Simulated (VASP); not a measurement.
# AlN (P6_3mc) in VASP: vibrations by perturbation theory with PBE

Aim: the vibrations by perturbation theory of AlN with PBE.

Program: VASP 6.6.1. These are calculated values, not measurements. Logs are shortened: lines on timing, memory, paths and dates and some standing lists are left out, and cuts for length are marked.

### Step 1. The cell of the first run

It takes space group P6_3mc (No. 186, hexagonal). The conventional cell has a = 3.112 Å, b = 3.112 Å, c = 4.982 Å, α = 90.00°, β = 90.00°, γ = 120.00°. Within 2.5 Å of Al (site symmetry 3m) lie 4 N at 1.89 to 1.90 Å. Within 2.5 Å of N (site symmetry 3m) lie 4 Al at 1.89 to 1.90 Å.

### Step 2. Vibrations by perturbation theory, PBE

File INCAR:

```
PREC = Accurate
ENCUT = 600
EDIFF = 1E-8
ISMEAR = 0
SIGMA = 0.01
LREAL = False
LASPH = True
NELM = 120
ALGO = Normal
ISIF = 2
LWAVE = False
LCHARG = False
GGA = PE
IBRION = 8
NSW = 1
GGA_COMPAT = False
```

File KPOINTS:

```
Automatic mesh
0
Gamma
  6 6 4
```

File POSCAR:

```
AlN
1.0
    3.1120000000      0.0000000000      0.0000000000
   -1.5560000000      2.6950710566      0.0000000000
    0.0000000000      0.0000000000      4.9820000000
Al N
2 2
Direct
    0.3333333333      0.6666666667      0.0000000000
    0.6666666667      0.3333333333      0.5000000000
    0.3333333333      0.6666666667      0.3820000000
    0.6666666667      0.3333333333      0.8820000000
```

Potentials or basis: VASP PAW PBE potentials, release 64 (Al, N).

On the command line:

```bash
$ cat potpaw_PBE.64/Al/POTCAR potpaw_PBE.64/N/POTCAR > POTCAR
$ mpirun -np 1 vasp_std > vasp.out
```

OUTCAR:

```text
PREC = Accurate
   ENCUT = 600
   EDIFF = 1E-8
   ISMEAR = 0
   LREAL = False
   LASPH = True
   NELM = 120
   ISIF = 2
   GGA = PE
   IBRION = 8
   NSW = 1

 ion  position               nearest neighbor table
   1  0.333  0.667  0.000-   4 1.89   4 1.89   4 1.89   3 1.90   2 3.07   2 3.07   2 3.07   2 3.07
                             2 3.07   2 3.07
   2  0.667  0.333  0.500-   3 1.89   3 1.89   3 1.89   4 1.90   1 3.07   1 3.07   1 3.07   1 3.07
                             1 3.07   1 3.07
   3  0.333  0.667  0.382-   2 1.89   2 1.89   2 1.89   1 1.90
   4  0.667  0.333  0.882-   1 1.89   1 1.89   1 1.89   2 1.90

  LATTYP: Found a hexagonal cell.
 ALAT       =     3.1120000000
 C/A-ratio  =     1.6008997429

  Lattice vectors:

 A1 = (   3.1120000000,   0.0000000000,   0.0000000000)
 A2 = (  -1.5560000000,   2.6950710566,   0.0000000000)
 A3 = (   0.0000000000,   0.0000000000,   4.9820000000)

Analysis of symmetry for initial positions (statically):
=====================================================================
 Subroutine PRICEL returns:
 Original cell was already a primitive cell.

 Routine SETGRP: Setting up the symmetry group for a
 hexagonal supercell.

 Subroutine GETGRP returns: Found 12 space group operations
 (whereof  6 operations were pure point group operations)
 out of a pool of 24 trial point group operations.

The static configuration has the point symmetry C_3v.
 The point group associated with its full space group is C_6v.

Analysis of symmetry for dynamics (positions and initial velocities):
=====================================================================
 Subroutine PRICEL returns:
 Original cell was already a primitive cell.

 Routine SETGRP: Setting up the symmetry group for a
 hexagonal supercell.

 Subroutine GETGRP returns: Found 12 space group operations
 (whereof  6 operations were pure point group operations)
 out of a pool of 24 trial point group operations.

The dynamic configuration has the point symmetry C_3v.
 The point group associated with its full space group is C_6v.

 Subroutine INISYM returns: Found 12 space group operations
 (whereof  6 operations are pure point group operations),
 and found     1 'primitive' translations

----------------------------------------------------------------------------------------

                                     Primitive cell

  volume of cell :      41.7843

  direct lattice vectors                    reciprocal lattice vectors
     3.112000000  0.000000000  0.000000000     0.321336761  0.185523865  0.000000000
    -1.556000000  2.695071057  0.000000000     0.000000000  0.371047731  0.000000000
     0.000000000  0.000000000  4.982000000     0.000000000  0.000000000  0.200722601

  length of vectors
     3.112000000  3.112000000  4.982000000     0.371047731  0.371047731  0.200722601

  position of ions in fractional coordinates (direct lattice)
     0.333333333  0.666666667  0.000000000
     0.666666667  0.333333333  0.500000000
     0.333333333  0.666666667  0.382000000
     0.666666667  0.333333333  0.882000000

  ion indices of the primitive-cell ions
   primitive index   ion index
                 1           1
                 2           2
                 3           3
                 4           4

----------------------------------------------------------------------------------------

 KPOINTS: Automatic mesh

Automatic generation of k-mesh.
 Grid dimensions read from file:
 generate k-points for:    6    6    4

 Generating k-lattice:

  Cartesian coordinates                     Fractional coordinates (reciprocal lattice)
     0.053556127  0.030920644  0.000000000     0.166666667  0.000000000  0.000000000
     0.000000000  0.061841288  0.000000000     0.000000000  0.166666667  0.000000000
     0.000000000  0.000000000  0.050180650     0.000000000  0.000000000  0.250000000

  Length of vectors
     0.061841288  0.061841288  0.050180650

  Shift w.r.t. Gamma in fractional coordinates (k-lattice)
     0.000000000  0.000000000  0.000000000
[... 76 lines left out ...]
   LEPSILON=     F    determine dielectric tensor
   LRPA    =     F    only Hartree local field effects (RPA)
 non-spin polarized calculation
 Gauss-broadening in eV      SIGMA  =   0.01
  energy-cutoff  :      600.00
  volume of cell :       41.78
 maximum number of plane-waves:      1412
 NGX is ok and might be reduce to    28

--------------------------------------- Ionic step        1  -------------------------------------------

 number of electron      15.9999999 magnetization

 Free energy of the ion-electron system (eV)
  ---------------------------------------------------
  ext. energy  EPLUGINS =         0.00000000
  ---------------------------------------------------
  free energy    TOTEN  =       -29.77390833 eV

  energy without entropy =      -29.77390833  energy(sigma->0) =      -29.77390833

 E-fermi :   6.2657     XC(G=0): -10.9088

 val. band max:        6.1570950461   @ k =   0.0000   0.0000   0.0000
 cond. band min:      10.3554907709   @ k =   0.0000   0.0000   0.0000
 fundamental gap:      4.1983957248
 Fermi energy:         6.2657166479

 k-point     1 :       0.0000    0.0000    0.0000
  band No.  band energies     occupation
      1      -9.0360      2.00000
      2      -6.8898      2.00000
      3       0.1607      2.00000
      4       5.2829      2.00000
      5       5.2829      2.00000
      6       5.9338      2.00000
      7       5.9338      2.00000
      8       6.1571      2.00000
      9      10.3555      0.00000
     10      12.8057      0.00000
     11      16.7661      0.00000
     12      17.2952      0.00000
[... 288 lines left out ...]
      1      -6.4938      2.00000
      2      -6.4938      2.00000
      3       1.3134      2.00000
      4       1.3134      2.00000
      5       2.2892      2.00000
      6       2.2892      2.00000
      7       5.3588      2.00000
      8       5.3588      2.00000
      9      13.5730      0.00000
     10      13.5730      0.00000
     11      13.9701      0.00000
     12      13.9701      0.00000

------------------------ aborting loop because EDIFF is reached ----------------------------------------

  FORCE on cell =-STRESS in cart. coord.  units (eV):
  Direction    XX          YY          ZZ          XY          YZ          ZX
  --------------------------------------------------------------------------------------
  -------------------------------------------------------------------------------------
  Total        0.8794038      0.8794038      0.8825989      0.0000000      0.0000000      0.0000000
  in kB       33.7198322     33.7198322     33.8423421      0.0000000      0.0000000      0.0000000
  external PRESSURE =      33.7606688 kB  Pullay stress =       0.0000000 kB

 VOLUME and BASIS-vectors are now :
 -----------------------------------------------------------------------------
  energy-cutoff  :      600.00
  volume of cell :       41.78
      direct lattice vectors                 reciprocal lattice vectors
     3.112000000  0.000000000  0.000000000     0.321336761  0.185523865  0.000000000
    -1.556000000  2.695071057  0.000000000     0.000000000  0.371047731  0.000000000
     0.000000000  0.000000000  4.982000000     0.000000000  0.000000000  0.200722601

 POSITION                                       TOTAL-FORCE (eV/Angst)
 -----------------------------------------------------------------------------------
     -0.00000      1.79671      0.00000        -0.000000      0.000000      0.005267
      1.55600      0.89836      2.49100         0.000000      0.000000      0.005267
     -0.00000      1.79671      1.90312         0.000000     -0.000000     -0.005267
      1.55600      0.89836      4.39412        -0.000000      0.000000     -0.005267
 -----------------------------------------------------------------------------------
    total drift:                               -0.000000      0.000000      0.000584

  FREE ENERGIE OF THE ION-ELECTRON SYSTEM (eV)
  ---------------------------------------------------
  free  energy   TOTEN  =       -29.7739083348 eV

  energy  without entropy=      -29.7739083348  energy(sigma->0) =      -29.77390833

[... ionic steps 2 to 9 ...]

--------------------------------------- Ionic step       10  -------------------------------------------

------------------------ aborting loop because EDIFF is reached ----------------------------------------

[... ionic steps 11 to 11 ...]

--------------------------------------- Ionic step       12  -------------------------------------------

 Free energy of the ion-electron system (eV)
  ---------------------------------------------------
  ---------------------------------------------------
  free energy    TOTEN  =        -0.25404092 eV

  energy without entropy =       -0.25404092

------------------------ aborting loop because EDIFF is reached ----------------------------------------

 INTERNAL STRAIN TENSOR  FOR ION    3  DIRECTION 3   (eV/Angst):
 -----------------------------------------------------------------------------
     5.58851 -0.00000 -0.00000
     0.00000  5.58851  0.00000
    -0.00000  0.00000-12.34372

 INTERNAL STRAIN TENSOR FOR ION    4 for displacements in x,y,z  (eV/Angst):
          X           Y           Z          XY          YZ          ZX
  --------------------------------------------------------------------------------
  x     0.00000     0.00000    -0.00000    10.69722     0.00000     5.33256
  y    10.69722   -10.69722    -0.00000     0.00000     5.36495    -0.00000
  z     5.58851     5.58851   -12.34372     0.00000    -0.00000     0.00000

 SECOND DERIVATIVES (NOT SYMMETRIZED)
 ------------------------------------
               1X          1Y          1Z          2X          2Y          2Z          3X          3Y          3Z          4X          4Y          4Z
  1X   -15.784459    0.000000    0.000000    0.670367    0.000000    0.000000    1.456440    0.000000    0.000000   13.657652   -0.000000    0.000000
  1Y     0.000000  -15.784459    0.000000    0.000000    0.670367    0.000000    0.000000    1.456440    0.000000    0.000000   13.657652    0.000000
  1Z    -0.000000    0.000000  -21.041171   -0.000000    0.000000    8.435852    0.000000    0.000000    6.480017    0.000000    0.000000    6.125302
  2X     0.670367    0.000000   -0.000000  -15.784459    0.000000    0.000000   13.657652   -0.000000   -0.000000    1.456440    0.000000   -0.000000
  2Y     0.000000    0.670367   -0.000000    0.000000  -15.784459    0.000000    0.000000   13.657652    0.000000    0.000000    1.456440   -0.000000
  2Z     0.000000   -0.000000    8.435852    0.000000    0.000000  -21.041171    0.000000   -0.000000    6.125302    0.000000   -0.000000    6.480017
  3X     1.457622   -0.000000   -0.000000   13.659550    0.000000    0.000000  -15.860367    0.000000    0.000000    0.743195    0.000000    0.000000
  3Y     0.000000    1.457622    0.000000   -0.000000   13.659550    0.000000    0.000000  -15.860367    0.000000    0.000000    0.743195    0.000000
  3Z     0.000000    0.000000    6.438691    0.000000    0.000000    6.158844   -0.000000    0.000000  -19.711659    0.000000    0.000000    7.114124
  4X    13.659550   -0.000000    0.000000    1.457622   -0.000000    0.000000    0.743195    0.000000   -0.000000  -15.860367    0.000000    0.000000
  4Y     0.000000   13.659550   -0.000000    0.000000    1.457622   -0.000000   -0.000000    0.743195    0.000000    0.000000  -15.860367   -0.000000
  4Z     0.000000    0.000000    6.158844    0.000000    0.000000    6.438691    0.000000    0.000000    7.114124    0.000000    0.000000  -19.711659

 Eigenvectors and eigenvalues of the dynamical matrix
 ----------------------------------------------------

   1 f  =   21.641336 THz   135.976523 2PiTHz  721.877258 cm-1    89.501333 meV
             X         Y         Z           dx          dy          dz
     -0.000000  1.796714  0.000000     0.000000   -0.000000    0.014009
      1.556000  0.898357  2.491000     0.000000   -0.000000   -0.014009
     -0.000000  1.796714  1.903124    -0.000000    0.000000   -0.706968
      1.556000  0.898357  4.394124    -0.000000    0.000000    0.706968
[... 71 lines left out ...]
  12 f/i=    0.002678 THz     0.016824 2PiTHz    0.089316 cm-1     0.011074 meV
             X         Y         Z           dx          dy          dz
     -0.000000  1.796714  0.000000     0.000000   -0.000000    0.573683
      1.556000  0.898357  2.491000     0.000000   -0.000000    0.573683
     -0.000000  1.796714  1.903124     0.000000   -0.000000    0.413386
      1.556000  0.898357  4.394124     0.000000   -0.000000    0.413386

--------------------------------------------------------------------------------------------------------

 ELASTIC MODULI CONTR FROM IONIC RELAXATION (kBar)
 Direction    XX          YY          ZZ          XY          YZ          ZX
 --------------------------------------------------------------------------------
 XX        -724.8723    344.0432    420.5908      0.0000      0.0000      0.0000
 YY         344.0432   -724.8723    420.5908     -0.0000     -0.0000      0.0000
 ZZ         420.5908    420.5908   -929.0079     -0.0000     -0.0000     -0.0000
 XY           0.0000     -0.0000     -0.0000   -534.4578      0.0000      0.0000
 YZ          -0.0000      0.0000     -0.0000      0.0000   -133.3960     -0.0000
 ZX           0.0000      0.0000     -0.0000     -0.0000     -0.0000   -141.5356
 --------------------------------------------------------------------------------
```

Wall time 3.5 min (1 thread of Intel Xeon (Emerald Rapids), shared host); peak memory 0.27 GiB.

What came out:

| Property | Result |
| --- | --- |
| Highest phonon frequency at Γ, LO-TO splitting left out | 722 cm⁻¹ |

Phonon frequencies in cm⁻¹ (negative: imaginary):
```
              q point                                frequencies
(0.000, 0.000, 0.000)  0 0 0 237 237 545 610 657 657 668 668 722
```

Caveat: the k points lie up to 0.39 Å⁻¹ apart; the cell stands under pressure or tension, which shifts response properties.
